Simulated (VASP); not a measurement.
# Na (Fm-3m) in VASP: notebook

Runs on Na. Level: PBE. Tasks: single point.

All numbers are computed with VASP 6.6.1; they aren't measurements. Logs are shortened: lines on timing, memory, paths and dates and some standing lists are left out, and cuts for length are marked.

### 1 The cell of the first run

It takes space group Fm-3m (No. 225, cubic). Conventional cell: a = 5.198 Å, b = 5.198 Å, c = 5.198 Å, α = 90.00°, β = 90.00°, γ = 90.00°. Na (site symmetry m-3m) has 12 Na at 3.68 Å within 4.8 Å.

This isn't the form of Na at room conditions, which is bcc.

### 2 Single point, PBE (35.12 Å³/atom)

Contents of INCAR:

```
PREC     = Accurate       # precision mode
ENCUT    = 520            # plane-wave cutoff, eV
EDIFF    = 1E-6           # SCF threshold, eV
ISMEAR   = -1             # smearing method
SIGMA    = 0.1            # smearing width, eV
LREAL    = F              # projectors in reciprocal space
LASPH    = T              # aspherical terms in the spheres
NELM     = 80             # most SCF steps
ALGO     = Normal         # electronic algorithm
ISIF     = 2              # what is computed and relaxed
LWAVE    = F              # write WAVECAR
LCHARG   = F              # write CHGCAR
GGA      = PE             # functional
NBANDS   = 10             # bands
```

Contents of KPOINTS:

```
regular mesh
0
Gamma
  14 14 14
```

Contents of POSCAR:

```
Na
1.0
    0.0000000000      2.5992009378      2.5992009378
    2.5992009378      0.0000000000      2.5992009378
    2.5992009378      2.5992009378      0.0000000000
Na
1
Direct
    0.0000000000      0.0000000000      0.0000000000
```

Potentials or basis: VASP PAW PBE potentials, release 64 (Na_pv).

Launch:

```console
> cat potpaw_PBE.64/Na_pv/POTCAR > POTCAR
> mpirun -np 1 vasp_std > vasp.out
```

OUTCAR:

```text
PREC = Accurate
   ENCUT = 520
   EDIFF = 1E-6
   ISMEAR = -1
   LREAL = F
   LASPH = T
   NELM = 80
   ISIF = 2
   GGA = PE

 ion  position               nearest neighbor table
   1  0.000  0.000  0.000-

  LATTYP: Found a face centered cubic cell.
 ALAT       =     5.1984018756

  Lattice vectors:

 A1 = (   0.0000000000,   2.5992009378,   2.5992009378)
 A2 = (   2.5992009378,   0.0000000000,   2.5992009378)
 A3 = (   2.5992009378,   2.5992009378,   0.0000000000)

Analysis of symmetry for initial positions (statically):
=====================================================================
 Subroutine PRICEL returns:
 Original cell was already a primitive cell.

 Routine SETGRP: Setting up the symmetry group for a
 face centered cubic supercell.

 Subroutine GETGRP returns: Found 48 space group operations
 (whereof 48 operations were pure point group operations)
 out of a pool of 48 trial point group operations.

The static configuration has the point symmetry O_h .

Analysis of symmetry for dynamics (positions and initial velocities):
=====================================================================
 Subroutine PRICEL returns:
 Original cell was already a primitive cell.

 Routine SETGRP: Setting up the symmetry group for a
 face centered cubic supercell.

 Subroutine GETGRP returns: Found 48 space group operations
 (whereof 48 operations were pure point group operations)
 out of a pool of 48 trial point group operations.

The dynamic configuration has the point symmetry O_h .

 Subroutine INISYM returns: Found 48 space group operations
 (whereof 48 operations are pure point group operations),
 and found     1 'primitive' translations

----------------------------------------------------------------------------------------

                                     Primitive cell

  volume of cell :      35.1196

  direct lattice vectors                    reciprocal lattice vectors
     0.000000000  2.599200938  2.599200938    -0.192366813  0.192366813  0.192366813
     2.599200938  0.000000000  2.599200938     0.192366813 -0.192366813  0.192366813
     2.599200938  2.599200938  0.000000000     0.192366813  0.192366813 -0.192366813

  length of vectors
     3.675825218  3.675825218  3.675825218     0.333189093  0.333189093  0.333189093

  position of ions in fractional coordinates (direct lattice)
     0.000000000  0.000000000  0.000000000

  ion indices of the primitive-cell ions
   primitive index   ion index
                 1           1

----------------------------------------------------------------------------------------

 KPOINTS: regular mesh

Automatic generation of k-mesh.
 Grid dimensions read from file:
 generate k-points for:   14   14   14

 Generating k-lattice:

  Cartesian coordinates                     Fractional coordinates (reciprocal lattice)
    -0.013740487  0.013740487  0.013740487     0.071428571  0.000000000  0.000000000
     0.013740487 -0.013740487  0.013740487     0.000000000  0.071428571  0.000000000
     0.013740487  0.013740487 -0.013740487     0.000000000  0.000000000  0.071428571

  Length of vectors
     0.023799221  0.023799221  0.023799221

  Shift w.r.t. Gamma in fractional coordinates (k-lattice)
     0.000000000  0.000000000  0.000000000

 Subroutine IBZKPT returns following result:
 ===========================================

 Found    104 irreducible k-points:

 Following reciprocal coordinates:
            Coordinates               Weight
  0.000000  0.000000  0.000000      1.000000
  0.071429  0.000000  0.000000      8.000000
  0.142857  0.000000  0.000000      8.000000
  0.214286  0.000000  0.000000      8.000000
  0.285714  0.000000  0.000000      8.000000
  0.357143  0.000000  0.000000      8.000000
[... 16 lines left out ...]
  0.214286  0.142857  0.000000     24.000000
  0.285714  0.142857  0.000000     24.000000
 [... further k-points ...]
   k-points           NKPTS =    104   k-points in BZ     NKDIM =    104   number of bands    NBANDS=     10
   number of dos      NEDOS =    301   number of ions     NIONS =      1
   total plane-waves  NPLWV =  21952
   dimension x,y,z NGX =    28 NGY =   28 NGZ =   28
   dimension x,y,z NGXF=    56 NGYF=   56 NGZF=   56
   ions per type =               1
   NGX,Y,Z   is equivalent  to a cutoff of  12.66, 12.66, 12.66 a.u.
   NGXF,Y,Z  is equivalent  to a cutoff of  25.33, 25.33, 25.33 a.u.
 SYSTEM =  unknown system
   PREC   = accura    normal or accurate (medium, high low for compatibility)
   ISTART =      0    job   : 0-new  1-cont  2-samecut
   ICHARG =      2    charge: 1-file 2-atom 10-const
   ISPIN  =      1    spin polarized calculation?
   LNONCOLLINEAR =      F non collinear calculations
   LSORBIT =      F    spin-orbit coupling
   LASPH  =      T    aspherical Exc in radial PAW
   ENCUT  =  520.0 eV  38.22 Ry    6.18 a.u.   6.83  6.83  6.83*2*pi/ulx,y,z
   NELM   =     80;   NELMIN=  2; NELMDL= -5     # of ELM steps
   EDIFF  = 0.1E-05   stopping-criterion for ELM
   LREAL  =      F    real-space projection
   EDIFFG = 0.1E-04   stopping-criterion for IOM
   NSW    =      0    number of steps for IOM
   IBRION =     -1    ionic relax: 0-MD 1-quasi-New 2-CG
   NFREE  =      0    steps in history (QN), initial steepest desc. (CG)
   ISIF   =      2    stress and relaxation
   ISYM   =      2    0-nonsym 1-usesym 2-fastsym
   POTIM  = 0.5000    time-step for ionic-motion
   TEBEG  =    0.0;   TEEND  =   0.0 temperature during run
   PSTRESS=    0.0 pullay stress
   NELECT =       7.0000    total number of electrons
   NUPDOWN=      -1.0000    fix difference up-down
   EMIN   =  10.00;   EMAX   =-10.00  energy-range for DOS
   EFERMI =   0.00;   METHOD = LEGACY
   ISMEAR =    -1;   SIGMA  =   0.10  broadening in eV -4-tet -1-fermi 0-gaus
   EFERMI_NEDOS =   21; number of points for ismear=-14 and -15
   IALGO  =     38    algorithm
   IMIX   =      4    mixing-type and parameters
     AMIX     =   0.40;   BMIX     =  1.00
     AMIX_MAG =   1.60;   BMIX_MAG =  1.00
  volume/ion in A,a.u.               =      35.12       237.00
  Fermi-wavevector in a.u.,A,eV,Ry     =   0.956293  1.807132 12.442478  0.914496
  Thomas-Fermi vector in A             =   2.085208
   LORBIT       =      0    0 simple, 1 ext, 2 COOP (PROOUT), +10 PAW based schemes
   GGA     = PE    functional components
   LHFCALC =     F    Hartree Fock is set to
   AEXX    =    0.0000 exact exchange contribution
   IVDW    =     0    specifies the selected vdW correction
   LEPSILON=     F    determine dielectric tensor
   LRPA    =     F    only Hartree local field effects (RPA)
 non-spin polarized calculation
  energy-cutoff  :      520.00
  volume of cell :       35.12
 maximum number of plane-waves:       960
   NGX = 13   NGY = 13   NGZ = 13

 number of electron       7.0000009 magnetization

 Free energy of the ion-electron system (eV)
  ---------------------------------------------------
  ext. energy  EPLUGINS =         0.00000000
  ---------------------------------------------------
  free energy    TOTEN  =        -1.31748853 eV

  energy without entropy =       -1.30342471  energy(sigma->0) =       -1.31045662

 E-fermi :   0.4914     XC(G=0):  -6.6445

 val. band max:        0.3977753811   @ k =   0.5000   0.3571   0.1429
 cond. band min:       0.5069395196   @ k =   0.5000   0.2857   0.0714
 fundamental gap:      0.1091641385
 Fermi energy:         0.4914467917

 k-point     1 :       0.0000    0.0000    0.0000
  band No.  band energies     occupation
      1     -24.3686      2.00000
      2     -24.3686      2.00000
      3     -24.3686      2.00000
      4      -2.9058      2.00000
      5      11.9143      0.00000
      6      11.9143      0.00000
      7      11.9143      0.00000
      8      13.0544      0.00000
      9      13.6531      0.00000
     10      13.6531      0.00000

 k-point     2 :       0.0714    0.0000    0.0000
  band No.  band energies     occupation
      1     -24.3707      2.00000
      2     -24.3689      2.00000
      3     -24.3689      2.00000
      4      -2.8174      2.00000
      5      10.5708      0.00000
      6      11.7445      0.00000
      7      11.7445      0.00000
      8      13.1803      0.00000
      9      13.9547      0.00000
     10      13.9547      0.00000

 k-point     3 :       0.1429    0.0000    0.0000
  band No.  band energies     occupation
      1     -24.3766      2.00000
      2     -24.3697      2.00000
      3     -24.3697      2.00000
      4      -2.5535      2.00000
      5       8.7690      0.00000
      6      11.4327      0.00000
      7      11.4327      0.00000
      8      12.8094      0.00000
      9      14.5577      0.00000
     10      14.5577      0.00000

 k-point     4 :       0.2143    0.0000    0.0000
  band No.  band energies     occupation
      1     -24.3852      2.00000
      2     -24.3709      2.00000
      3     -24.3709      2.00000
      4      -2.1167      2.00000
      5       7.0249      0.00000
      6      11.1620      0.00000
      7      11.1620      0.00000
      8      12.4528      0.00000
      9      14.0874      0.00000
     10      14.0874      0.00000
[... 222 lines left out ...]
 k-point    22 :       0.1429    0.1429    0.0000
  band No.  band energies     occupation
      1     -24.3764      2.00000
      2     -24.3715      2.00000
      3     -24.3715      2.00000
      4      -2.4366      2.00000
      5       9.7142      0.00000
      6      10.2582      0.00000
      7      10.2582      0.00000
      8      11.6256      0.00000
      9      13.4862      0.00000
     10      16.1510      0.00000

 k-point    23 :       0.2143    0.1429    0.0000
  band No.  band energies     occupation
      1     -24.3819      2.00000
      2     -24.3730      2.00000
      3     -24.3726      2.00000
      4      -2.1167      2.00000
      5       8.3355      0.00000
      6       9.8627      0.00000
      7      10.1193      0.00000
      8      11.2190      0.00000
      9      13.0122      0.00000
     10      15.9643      0.00000

 k-point    24 :       0.2857    0.1429    0.0000
  band No.  band energies     occupation
      1     -24.3896      2.00000
      2     -24.3744      2.00000
      3     -24.3739      2.00000
      4      -1.6263      2.00000
      5       6.6985      0.00000
      6       9.6039      0.00000
      7       9.6993      0.00000
      8      10.9560      0.00000
      9      13.4677      0.00000
     10      15.7293      0.00000

 [... further k-points ...]

------------------------ aborting loop because EDIFF is reached ----------------------------------------

  FORCE on cell =-STRESS in cart. coord.  units (eV):
  Direction    XX          YY          ZZ          XY          YZ          ZX
  --------------------------------------------------------------------------------------
  -------------------------------------------------------------------------------------
  Total        0.0931443      0.0931443      0.0931443      0.0000000     -0.0000000      0.0000000
  in kB        4.2493006      4.2493006      4.2493006      0.0000000     -0.0000000      0.0000000
  external PRESSURE =       4.2493006 kB  Pullay stress =       0.0000000 kB

 VOLUME and BASIS-vectors are now :
 -----------------------------------------------------------------------------
  energy-cutoff  :      520.00
  volume of cell :       35.12
      direct lattice vectors                 reciprocal lattice vectors
     0.000000000  2.599200938  2.599200938    -0.192366813  0.192366813  0.192366813
     2.599200938  0.000000000  2.599200938     0.192366813 -0.192366813  0.192366813
     2.599200938  2.599200938  0.000000000     0.192366813  0.192366813 -0.192366813

 POSITION                                       TOTAL-FORCE (eV/Angst)
 -----------------------------------------------------------------------------------
      0.00000      0.00000      0.00000         0.000000      0.000000     -0.000000
 -----------------------------------------------------------------------------------
    total drift:                               -0.000000     -0.000000     -0.000000

  FREE ENERGIE OF THE ION-ELECTRON SYSTEM (eV)
  ---------------------------------------------------
  free  energy   TOTEN  =        -1.3174885265 eV

  energy  without entropy=       -1.3034247066  energy(sigma->0) =       -1.31045662
```

Run time: 17 s. Hardware: 1 thread of Intel Xeon Platinum 8259CL at 2.50GHz (Skylake/Cascade Lake), shared host; peak memory 0.16 GiB.

Results:

* Free energy: -1.3175 eV
* Pressure: 0.4 GPa
* Band gap on the k mesh: zero (an odd number of electrons rules out a gap without spin polarisation)

### 3 Single point, PBE (36.97 Å³/atom)

This run uses another cell than the first one, of 36.97 Å³/atom.

Contents of INCAR:

```
ALGO     = Normal         # electronic algorithm
EDIFF    = 1E-6           # SCF threshold, eV
ENCUT    = 520            # plane-wave cutoff, eV
GGA      = PE             # functional
ISIF     = 2              # what is computed and relaxed
ISMEAR   = -1             # smearing method
LASPH    = T              # aspherical terms in the spheres
LCHARG   = F              # write CHGCAR
LREAL    = F              # projectors in reciprocal space
LWAVE    = F              # write WAVECAR
NBANDS   = 10             # bands
NELM     = 100            # most SCF steps
PREC     = Accurate       # precision mode
SIGMA    = 0.1            # smearing width, eV
```

Contents of KPOINTS:

```
k-points
0
Gamma
  14 14 14
```

Contents of POSCAR:

```
Na
1.0
    0.0000000000      2.6440235555      2.6440235555
    2.6440235555      0.0000000000      2.6440235555
    2.6440235555      2.6440235555      0.0000000000
Na
1
Direct
    0.0000000000      0.0000000000      0.0000000000
```

Potentials or basis: VASP PAW PBE potentials, release 64 (Na_pv).

Launch:

```console
> cat potpaw_PBE.64/Na_pv/POTCAR > POTCAR
> mpirun -np 1 vasp_std > vasp.out
```

Wall time 16 s (1 thread of Intel Xeon Platinum 8259CL at 2.50GHz (Skylake/Cascade Lake), shared host); peak memory 0.17 GiB.

Results (log left out):

| Quantity | Value |
| --- | --- |
| Free energy | -1.3203 eV |
| Pressure | 0.0 GPa |
| Band gap on the k mesh | zero (an odd number of electrons rules out a gap without spin polarisation) |

Levels at points of the mesh, in eV from the Fermi level:
| k point | band 1 | band 2 | band 3 | band 4 | band 5 | band 6 | band 7 | band 8 |
| --- | --- | --- | --- | --- | --- | --- | --- | --- |
| (0.00, 0.00, 0.00) | -24.90 | -24.90 | -24.90 | -3.29 | 11.11 | 11.11 | 11.11 | 12.21 |
| (0.50, 0.00, 0.00) | -24.93 | -24.90 | -24.90 | 0.55 | 0.96 | 10.14 | 10.14 | 11.21 |
| (0.50, 0.50, 0.00) | -24.93 | -24.91 | -24.91 | 1.77 | 2.32 | 6.27 | 7.15 | 7.15 |

The gap in the log of VASP goes by the Fermi energy; the results here count the filled bands.